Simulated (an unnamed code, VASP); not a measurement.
# Rh: VASP beside the unnamed code

```xyz
1
Lattice="0.0000 1.8776 1.8776 1.8776 0.0000 1.8776 1.8776 1.8776 0.0000" Properties=species:S:1:pos:R:3 pbc="T T T"
Rh    0.0000    0.0000    0.0000
```

Alike in both runs: task single point; functional LDA; k mesh 14 × 14 × 14; occupations fermi-dirac, width 0.1 eV; no spin polarisation.

```csv
,VASP,unnamed code
version,VASP 6.6.1,unnamed code
potentials or method,"VASP PAW LDA potentials, release 64 (Rh_sv_GW), cutoff 530 eV","plane waves (600 eV) with PAW, scalar-relativistic"
valence electrons in the cell,17,17
```

The unnamed code gave:

* pressure (GPa): 0.0

Task: Estimate VASP's values.

Result: Pressure (GPa): -2.0.

LDA's correlation is that of Perdew and Zunger in VASP and of Perdew and Wang (1992) in the unnamed code.

How long it took:

- unnamed code: 1.8 s of wall time on 2 threads of an Intel Xeon Platinum 8259CL (Skylake/Cascade Lake), started by `dft run input.yaml --threads 2 --pin off --max-ram 5120MiB --backend cpu --events-out ev --progress --plain --runs-dir out`.

Each time is that of a single run on a shared host, so it is rough. A time includes anything else that the run computed. The unnamed code was a development build.
